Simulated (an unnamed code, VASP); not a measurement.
# Two plane-wave programs on Ni

Contents of INCAR:

```
SYSTEM = Ni
  PREC = Accurate
  ENCUT = 600
  EDIFF = 1E-6
  ISMEAR = -1
  SIGMA = 0.05
  LREAL = .FALSE.
  LASPH = .TRUE.
  NELM = 150
  ALGO = Normal
  ISIF = 3
  LWAVE = .FALSE.
  LCHARG = .FALSE.
  ISPIN = 2
  MAGMOM = 0.8 -0.8
  LORBIT = 11
  LMAXMIX = 4
  GGA = B5
  ALDAX = 1.0
  AGGAX = 1.0
  AGGAC = 1.0
  ALDAC = 0.0
  IBRION = 2
  NSW = 80
  EDIFFG = -0.01
```

The input KPOINTS:

```
Automatic mesh
0
G
  14 14 8
  0 0 0
```

POSCAR

```
Ni
1.0
    2.4917559660      0.0000000000      0.0000000000
   -1.2458779830      2.1579239666      0.0000000000
    0.0000000000      0.0000000000      4.0690374925
Ni
2
Direct
    0.3333333333      0.6666666667      0.2500000000
    0.6666666667      0.3333333333      0.7500000000
```

Input for the unnamed code:

```yaml
crystal:
  lattice:
    - [2.491755966, 0.0, 0.0]
    - [-1.245877983, 2.1579239666, 0.0]
    - [0.0, 0.0, 4.0690374925]
  atoms:
    - { symbol: Ni, position: [0.3333333333, 0.6666666667, 0.25], spin: 0.8 }
    - { symbol: Ni, position: [0.6666666667, 0.3333333333, 0.75], spin: -0.8 }
hamiltonian:
  xc: blyp
  pseudopotentials:
    kind: paw
    paw:
      Ni: "pseudopotentials/Ni.paw"
basis:
  ecutwfc: 420
  fft_grid_basis: typed
kpoints:
  mp_grid: { grid: [14, 14, 8], shift: [0, 0, 0] }
magnetization:
  spin_polarized: true
scf:
  occupations: { method: fermi_dirac, width: 0.05 }
relax:
  max_steps: 60
  f_tol: 0.01
  cell: {}
```

Alike in both runs: task relaxation of cell and atoms; functional BLYP; k mesh 14 × 14 × 8; occupations fermi-dirac, width 0.05 eV; collinear spin.

```csv
,VASP,unnamed code
version,VASP 6.6.1,unnamed code
potentials or method,"VASP PAW PBE potentials, release 64 (Ni)","plane waves (420 eV) with PAW, scalar-relativistic"
plane-wave cutoff (eV),600,420
valence electrons in the cell,20,36
```

The unnamed code gave:

```
net moment per atom (μB)                                                      : 0.63
size of the moment on the site where the two differ most (μB)                 : 0.67
relaxed volume (Å³/atom)                                                      : 11.48
relaxed length of the cell vector where the two differ most in proportion (Å) : 2.526
```

Task: Which values does VASP return?

Result: net moment per atom (μB): 0.00; size of the moment on the site where the two differ most (μB): 0.25; relaxed volume (Å³/atom): 11.44; relaxed length of the cell vector where the two differ most in proportion (Å): 2.516.

The net moments are unlike, so the other rows may belong to different states. VASP's potentials were made for PBE, not for BLYP. Site moments also hang on the region over which each program counts them. VASP's potentials hold 20 valence electrons a cell and the unnamed code's 36, so a difference there can come from the potentials and not from the codes. The unnamed code's warnings: seeded moment not kept.

Run times:

- unnamed code: 79 s of wall time on 2 threads of an Arm Neoverse V1.

Each time is that of a single run on a shared host, so it is rough. The unnamed code's time covers its whole relaxation, of 8 steps. The unnamed code was a development build.
